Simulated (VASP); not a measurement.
# ZrO2 (Fm-3m) in VASP: elastic constants with r2SCAN

Aim: the elastic constants of ZrO2 with r2SCAN.

Program: VASP 6.6.1. These are calculated values, not measurements. Logs are shortened: lines on timing, memory, paths and dates and some standing lists are left out, and cuts for length are marked.

## (1) The cell of the first run

It takes space group Fm-3m (No. 225, cubic). The conventional cell has a = 4.930 Å, b = 4.930 Å, c = 4.930 Å, α = 90.00°, β = 90.00°, γ = 90.00°. Zr (site symmetry m-3m) has 8 O at 2.13 Å within 2.8 Å. Within 2.8 Å of O (site symmetry -43m) lie 4 Zr at 2.13 Å and 6 O at 2.46 Å.

## (2) Elastic constants, r2SCAN

The input, INCAR:

```
ALGO = Normal
EDIFF = 1E-8
ENCUT = 660
GGA_COMPAT = F
IBRION = 6
ISIF = 3
ISMEAR = 0
KPAR = 4
LASPH = T
LCHARG = F
LMIXTAU = T
LREAL = F
LWAVE = F
METAGGA = R2SCAN
NELM = 120
NFREE = 2
NSW = 1
POTIM = 0.015
PREC = Accurate
SIGMA = 0.01
```

The input, KPOINTS:

```
k-points
0
Gamma
  8 8 8
```

The input, POSCAR:

```
ZrO2
1.0
    0.0000000000      2.4647528977      2.4647528977
    2.4647528977      0.0000000000      2.4647528977
    2.4647528977      2.4647528977      0.0000000000
Zr O
1 2
Direct
    0.0000000000      0.0000000000      0.0000000000
    0.2500000000      0.2500000000      0.2500000000
    0.7500000000      0.7500000000      0.7500000000
```

Potentials or basis: VASP PAW PBE potentials, release 64 (Zr_sv, O).

Started as:

```sh
$ cat potpaw_PBE.64/Zr_sv/POTCAR potpaw_PBE.64/O/POTCAR > POTCAR
$ mpirun -np 4 vasp_std > vasp.out
```

OUTCAR:

```text
EDIFF = 1E-8
   ENCUT = 660
   IBRION = 6
   ISIF = 3
   ISMEAR = 0
   LASPH = T
   LREAL = F
   METAGGA = R2SCAN
   NELM = 120
   NFREE = 2
   NSW = 1
   POTIM = 0.015
   PREC = Accurate

 ion  position               nearest neighbor table
   1  0.000  0.000  0.000-   3 2.13   3 2.13   3 2.13   2 2.13   3 2.13   2 2.13   2 2.13   2 2.13

   2  0.250  0.250  0.250-   1 2.13   1 2.13   1 2.13   1 2.13
   3  0.750  0.750  0.750-   1 2.13   1 2.13   1 2.13   1 2.13

  LATTYP: Found a face centered cubic cell.
 ALAT       =     4.9295057954

  Lattice vectors:

 A1 = (   0.0000000000,   2.4647528977,   2.4647528977)
 A2 = (   2.4647528977,   0.0000000000,   2.4647528977)
 A3 = (   2.4647528977,   2.4647528977,   0.0000000000)

Analysis of symmetry for initial positions (statically):
=====================================================================
 Subroutine PRICEL returns:
 Original cell was already a primitive cell.

 Routine SETGRP: Setting up the symmetry group for a
 face centered cubic supercell.

 Subroutine GETGRP returns: Found 48 space group operations
 (whereof 48 operations were pure point group operations)
 out of a pool of 48 trial point group operations.

The static configuration has the point symmetry O_h .

Analysis of symmetry for dynamics (positions and initial velocities):
=====================================================================
 Subroutine PRICEL returns:
 Original cell was already a primitive cell.

 Routine SETGRP: Setting up the symmetry group for a
 face centered cubic supercell.

 Subroutine GETGRP returns: Found 48 space group operations
 (whereof 48 operations were pure point group operations)
 out of a pool of 48 trial point group operations.

The dynamic configuration has the point symmetry O_h .

 Subroutine INISYM returns: Found 48 space group operations
 (whereof 48 operations are pure point group operations),
 and found     1 'primitive' translations

----------------------------------------------------------------------------------------

                                     Primitive cell

  volume of cell :      29.9468

  direct lattice vectors                    reciprocal lattice vectors
     0.000000000  2.464752898  2.464752898    -0.202860092  0.202860092  0.202860092
     2.464752898  0.000000000  2.464752898     0.202860092 -0.202860092  0.202860092
     2.464752898  2.464752898  0.000000000     0.202860092  0.202860092 -0.202860092

  length of vectors
     3.485686976  3.485686976  3.485686976     0.351363986  0.351363986  0.351363986

  position of ions in fractional coordinates (direct lattice)
     0.000000000  0.000000000  0.000000000
     0.250000000  0.250000000  0.250000000
     0.750000000  0.750000000  0.750000000

  ion indices of the primitive-cell ions
   primitive index   ion index
                 1           1
                 2           2
                 3           3

----------------------------------------------------------------------------------------

 KPOINTS: k-points

Automatic generation of k-mesh.
 Grid dimensions read from file:
 generate k-points for:    8    8    8

 Generating k-lattice:

  Cartesian coordinates                     Fractional coordinates (reciprocal lattice)
    -0.025357512  0.025357512  0.025357512     0.125000000  0.000000000  0.000000000
     0.025357512 -0.025357512  0.025357512     0.000000000  0.125000000  0.000000000
     0.025357512  0.025357512 -0.025357512     0.000000000  0.000000000  0.125000000

  Length of vectors
     0.043920498  0.043920498  0.043920498

  Shift w.r.t. Gamma in fractional coordinates (k-lattice)
     0.000000000  0.000000000  0.000000000

 Subroutine IBZKPT returns following result:
 ===========================================

 Found     29 irreducible k-points:

[... 51 lines left out ...]
   ISIF   =      3    stress and relaxation
   ISYM   =      2    0-nonsym 1-usesym 2-fastsym
   POTIM  = 0.0150    time-step for ionic-motion
   TEBEG  =    0.0;   TEEND  =   0.0 temperature during run
   PSTRESS=    0.0 pullay stress
   NELECT =      24.0000    total number of electrons
   NUPDOWN=      -1.0000    fix difference up-down
   EMIN   =  10.00;   EMAX   =-10.00  energy-range for DOS
   EFERMI =   0.00;   METHOD = LEGACY
   ISMEAR =     0;   SIGMA  =   0.01  broadening in eV -4-tet -1-fermi 0-gaus
   EFERMI_NEDOS =   21; number of points for ismear=-14 and -15
   IALGO  =     38    algorithm
   IMIX   =      4    mixing-type and parameters
     AMIX     =   0.40;   BMIX     =  1.00
     AMIX_MAG =   1.60;   BMIX_MAG =  1.00
  volume/ion in A,a.u.               =       9.98        67.36
  Fermi-wavevector in a.u.,A,eV,Ry     =   1.520647  2.873607 31.461684  2.312369
  Thomas-Fermi vector in A             =   2.629470
   LORBIT       =      0    0 simple, 1 ext, 2 COOP (PROOUT), +10 PAW based schemes
   METAGGA = R2SCAN    functional components
   LHFCALC =     F    Hartree Fock is set to
   AEXX    =    0.0000 exact exchange contribution
   IVDW    =     0    specifies the selected vdW correction
   LEPSILON=     F    determine dielectric tensor
   LRPA    =     F    only Hartree local field effects (RPA)
 finite differences with symmetry
 non-spin polarized calculation
 Gauss-broadening in eV      SIGMA  =   0.01
  energy-cutoff  :      660.00
  volume of cell :       29.95
 maximum number of plane-waves:      1174
 NGX is ok and might be reduce to    30
   NGX = 15   NGY = 15   NGZ = 15

--------------------------------------- Ionic step        1  -------------------------------------------

 number of electron      24.0000005 magnetization

 Free energy of the ion-electron system (eV)
  ---------------------------------------------------
  ext. energy  EPLUGINS =         0.00000000
  ---------------------------------------------------
  free energy    TOTEN  =       -45.59425488 eV

  energy without entropy =      -45.59425488  energy(sigma->0) =      -45.59425488

------------------------ aborting loop because EDIFF is reached ----------------------------------------

  FORCE on cell =-STRESS in cart. coord.  units (eV):
  Direction    XX          YY          ZZ          XY          YZ          ZX
  --------------------------------------------------------------------------------------
  -------------------------------------------------------------------------------------
  Total        5.6513569      5.6513569      5.6513569     -0.0000000      0.0000000     -0.0000000
  in kB      302.3522210    302.3522210    302.3522210     -0.0000000      0.0000000     -0.0000000
  external PRESSURE =     302.3522210 kB  Pullay stress =       0.0000000 kB
[... 92 lines left out ...]
  FREE ENERGIE OF THE ION-ELECTRON SYSTEM (eV)
  ---------------------------------------------------
  free  energy   TOTEN  =       -45.4939066786 eV

  energy  without entropy=      -45.4939066786  energy(sigma->0) =      -45.49390668

[... ionic steps 4 to 14 ...]

--------------------------------------- Ionic step       15  -------------------------------------------

 number of electron      24.0000005 magnetization

------------------------ aborting loop because EDIFF is reached ----------------------------------------
[... 69 lines left out ...]
--------------------------------------- Ionic step       17  -------------------------------------------

 number of electron      24.0000003 magnetization

 Free energy of the ion-electron system (eV)
  ---------------------------------------------------
  ext. energy  EPLUGINS =         0.00000000
  ---------------------------------------------------
  free energy    TOTEN  =       -45.59250878 eV

  energy without entropy =      -45.59250878  energy(sigma->0) =      -45.59250878

 E-fermi :   8.1553     XC(G=0): -13.1015

 val. band max:        8.0342633381   @ k =   0.0000   0.5000   0.5000
 cond. band min:      12.1928834364   @ k =   0.0000   0.0000   0.0000
 fundamental gap:      4.1586200983
 Fermi energy:         8.1553449302

 k-point     1 :       0.0000    0.0000    0.0000
  band No.  band energies     occupation
      1     -41.0797      2.00000
      2     -18.1802      2.00000
      3     -18.1786      2.00000
      4     -18.1769      2.00000
      5     -11.6233      2.00000
      6      -8.7451      2.00000
[... 433 lines left out ...]
      3     -18.6375      2.00000
      4     -18.3445      2.00000
      5     -10.0270      2.00000
      6      -9.1508      2.00000
[... 8 lines left out ...]
     15      15.6503      0.00000
     16      16.8442      0.00000

 [... further k-points ...]
[... 5 lines left out ...]
  --------------------------------------------------------------------------------------
  -------------------------------------------------------------------------------------
  Total        5.6587136      5.6547460      5.6547460      0.0000000      0.1886301      0.0000000
  in kB      302.7458091    302.5335405    302.5335405      0.0000000     10.0918674      0.0000000
  external PRESSURE =     302.6042967 kB  Pullay stress =       0.0000000 kB
[... 18 lines left out ...]
  FREE ENERGIE OF THE ION-ELECTRON SYSTEM (eV)
  ---------------------------------------------------
  free  energy   TOTEN  =       -45.5925087773 eV

  energy  without entropy=      -45.5925087773  energy(sigma->0) =      -45.59250878

 INTERNAL STRAIN TENSORS FROM STRAINED CELLS
 ============================================

 INTERNAL STRAIN TENSOR FOR ION    1 for displacements in x,y,z  (eV/Angst):
          X           Y           Z          XY          YZ          ZX
  --------------------------------------------------------------------------------
  x     0.00000    -0.00000     0.00000     0.00000     0.00000    -0.00000
  y     0.00000    -0.00000    -0.00000     0.00000     0.00000     0.00000
  z    -0.00000     0.00000    -0.00000     0.00000     0.00000    -0.00000

 INTERNAL STRAIN TENSORS FROM DISPLACED ATOMS
 ============================================

 INTERNAL STRAIN TENSOR FOR ION    1 for displacements in x,y,z  (eV/Angst):
          X           Y           Z          XY          YZ          ZX
  --------------------------------------------------------------------------------
  x     0.00000     0.00000     0.00000     0.00000     0.00000     0.00000
  y     0.00000     0.00000     0.00000     0.00000     0.00000     0.00000
  z     0.00000     0.00000     0.00000     0.00000     0.00000     0.00000

 INTERNAL STRAIN TENSOR FOR ION    3 for displacements in x,y,z  (eV/Angst):
          X           Y           Z          XY          YZ          ZX
  --------------------------------------------------------------------------------
  x     0.00000     0.00000     0.00000     0.00000    12.57404     0.00000
  y     0.00000     0.00000     0.00000     0.00000     0.00000    12.57404
  z     0.00000     0.00000     0.00000    12.57404     0.00000     0.00000

 Eigenvectors and eigenvalues of the dynamical matrix
 ----------------------------------------------------

   1 f  =   19.814166 THz   124.496079 2PiTHz  660.929446 cm-1    81.944771 meV
             X         Y         Z           dx          dy          dz
      0.000000  0.000000  0.000000     0.000000    0.000000   -0.000000
      1.232376  1.232376  1.232376     0.039578    0.705998    0.000000
      3.697129  3.697129  3.697129    -0.039578   -0.705998   -0.000000
[... 43 lines left out ...]
   9 f/i=    0.004812 THz     0.030234 2PiTHz    0.160507 cm-1     0.019900 meV
             X         Y         Z           dx          dy          dz
      0.000000  0.000000  0.000000    -0.618861    0.595231   -0.058521
      1.232376  1.232376  1.232376    -0.258906    0.249021   -0.024483
      3.697129  3.697129  3.697129    -0.258906    0.249021   -0.024483

--------------------------------------------------------------------------------------------------------

 ELASTIC MODULI CONTR FROM IONIC RELAXATION (kBar)
 Direction    XX          YY          ZZ          XY          YZ          ZX
 --------------------------------------------------------------------------------
 XX          -0.0000      0.0000     -0.0000     -0.0000     -0.0000      0.0000
 YY           0.0000     -0.0000      0.0000      0.0000      0.0000     -0.0000
 ZZ          -0.0000      0.0000     -0.0000     -0.0000     -0.0000      0.0000
 XY          -0.0000      0.0000     -0.0000   -658.2184     -0.0000      0.0000
 YZ          -0.0000      0.0000     -0.0000     -0.0000   -658.2184      0.0000
 ZX           0.0000     -0.0000      0.0000      0.0000      0.0000   -658.2184
 --------------------------------------------------------------------------------

 TOTAL ELASTIC MODULI (kBar)
 Direction    XX          YY          ZZ          XY          YZ          ZX
 --------------------------------------------------------------------------------
 XX        6954.8198   1742.3874   1742.3874     -0.0000      0.0000      0.0000
 YY        1742.3874   6954.8198   1742.3874     -0.0000     -0.0000     -0.0000
 ZZ        1742.3874   1742.3874   6954.8198     -0.0000     -0.0000     -0.0000
 XY          -0.0000     -0.0000     -0.0000    929.2703     -0.0000      0.0000
 YZ           0.0000     -0.0000     -0.0000     -0.0000    929.2703      0.0000
 ZX           0.0000     -0.0000     -0.0000      0.0000      0.0000    929.2703
 --------------------------------------------------------------------------------
```

Wall time 25 min (4 MPI ranks of Intel Xeon Platinum 8259CL at 2.50GHz (Skylake/Cascade Lake), shared host); peak memory 0.32 GiB.

Results:

- Elastic constants C11, C12, C44: 726, 204, 93 GPa
- Voigt bulk modulus: 378 GPa
- Highest phonon frequency at Γ, LO-TO splitting left out: 661 cm⁻¹

Phonon frequencies in cm⁻¹ (negative: imaginary):
| q point | frequencies |
| --- | --- |
| (0.000, 0.000, 0.000) | 0 0 0 349 349 349 661 661 661 |

Elastic tensor in Voigt notation (GPa, in the Cartesian axes of the cell as first typed):
```
726 204 204   0   0   0
204 726 204   0   0   0
204 204 726   0   0   0
  0   0   0  93   0   0
  0   0   0   0  93   0
  0   0   0   0   0  93
```

Clamped-ion elastic tensor (GPa):
```
726 204 204   0   0   0
204 726 204   0   0   0
204 204 726   0   0   0
  0   0   0 159   0   0
  0   0   0   0 159   0
  0   0   0   0   0 159
```

Pressure term: the cell is under a pressure of 30.2 GPa, the mean of the first three numbers on OUTCAR's first "in kB" line. By the convention of its IBRION = 6 tables, VASP leaves the pressure out of the nine constants of the upper-left block (C11, C12, …, C33). The slopes of stress against strain, which give the moduli and decide stability, include it. So 30.2 GPa was added to those nine, and the others, such as C44, are unchanged. That makes C11 726 GPa in place of 695, and the Voigt bulk modulus 378 GPa in place of 348. The table in the OUTCAR excerpt is as VASP printed it.

Caveat: the cell is under stress, which shifts elastic constants; the PAW data sets were made with another functional, which shifts forces and pressure a little.
